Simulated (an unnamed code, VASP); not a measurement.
## One calculation of Sc3BAu, two programs

The input INCAR:

```
ALGO = Fast ; EDIFF = 1E-6
ENCUT = 520 ; GGA = PE
ISIF = 2 ; ISMEAR = 0
LASPH = True ; LCHARG = True
LELF = True ; LREAL = False
LVHAR = True ; LWAVE = False
NBANDS = 58 ; NELM = 60
PREC = Accurate ; SIGMA = 0.1
```

Contents of KPOINTS:

```
k-points
0
Gamma
  3 3 4
```

Contents of POSCAR:

```
Sc3BAu
1.0
    7.0042500000      0.0000000000      0.0000000000
   -3.5021250000      6.0658584300      0.0000000000
    0.0000000000      0.0000000000      5.8835700000
Sc B Au
6 2 2
Direct
    0.8333333300      0.6666666700      0.7500000000
    0.3333333300      0.1666666700      0.7500000000
    0.8333333300      0.1666666700      0.7500000000
    0.1666666700      0.3333333300      0.2500000000
    0.6666666700      0.8333333300      0.2500000000
    0.1666666700      0.8333333300      0.2500000000
    0.0000000000      0.0000000000      0.0000000000
    0.0000000000      0.0000000000      0.5000000000
    0.3333333300      0.6666666700      0.7500000000
    0.6666666700      0.3333333300      0.2500000000
```

Input for the unnamed code:

```yaml
crystal:
  lattice:
    - [7.00425, 0.0, 0.0]
    - [-3.502125, 6.06585843, 0.0]
    - [0.0, 0.0, 5.88357]
  atoms:
    - { symbol: Sc, position: [0.83333333, 0.66666667, 0.75] }
    - { symbol: Sc, position: [0.33333333, 0.16666667, 0.75] }
    - { symbol: Sc, position: [0.83333333, 0.16666667, 0.75] }
    - { symbol: Sc, position: [0.16666667, 0.33333333, 0.25] }
    - { symbol: Sc, position: [0.66666667, 0.83333333, 0.25] }
    - { symbol: Sc, position: [0.16666667, 0.83333333, 0.25] }
    - { symbol: B, position: [0.0, 0.0, 0.0] }
    - { symbol: B, position: [0.0, 0.0, 0.5] }
    - { symbol: Au, position: [0.33333333, 0.66666667, 0.75] }
    - { symbol: Au, position: [0.66666667, 0.33333333, 0.25] }
basis:
  ecutwfc: 420
kpoints:
  mp_grid: { grid: [3, 3, 4] }
hamiltonian:
  xc: pbe
scf:
  occupations: { method: gaussian, width: 0.1 }
  lower_state_search: "off"
output:
  forces: true
  stress: true
  eigenvalues: true
```

Alike in both runs: task single point; functional PBE; k mesh 3 × 3 × 4; occupations gaussian, width 0.1 eV; no spin polarisation.

```csv
,VASP,unnamed code
version,VASP 6.6.1,unnamed code
potentials or method,"VASP PAW PBE potentials, release 64 (Sc_sv, B, Au)","scalar-relativistic, plane waves, PAW"
plane-wave cutoff (eV),520,420
valence electrons in the cell,94,110
```

|  | VASP | unnamed code | unnamed code less VASP |
| --- | --- | --- | --- |
| gap on the k mesh at the Fermi level (eV) | none | none | - |
| pressure (GPa) | -12.7 | -12.8 | -0.05 |
| traceless stress, the component that is largest in VASP (GPa) | -2.26 | -2.27 | -0.018 |
| rms of the force components (eV/Å) | 0.396 | 0.402 | +0.0059 |

Atom by atom the forces differ by 0.006 eV/Å (rms over components). A gap of «none» marks a metal or a gap that the smearing closes. VASP's potentials hold 94 valence electrons a cell and the unnamed code's 110, so a difference there can come from the potentials and not from the codes.

Neither program's run includes spin-orbit coupling.

Time and hardware:

- unnamed code: 23 s of wall time on 1 thread of an Intel Xeon at 2.5 GHz (Skylake/Cascade Lake), started by `dft run input.yaml --threads 1 --pin off --max-ram 2560MiB --backend cpu --events-out ev --progress --plain --runs-dir out`.

Each time is that of a single run on a shared host, so it is rough. A run may also have computed things that aren't shown. The unnamed code was a development build.
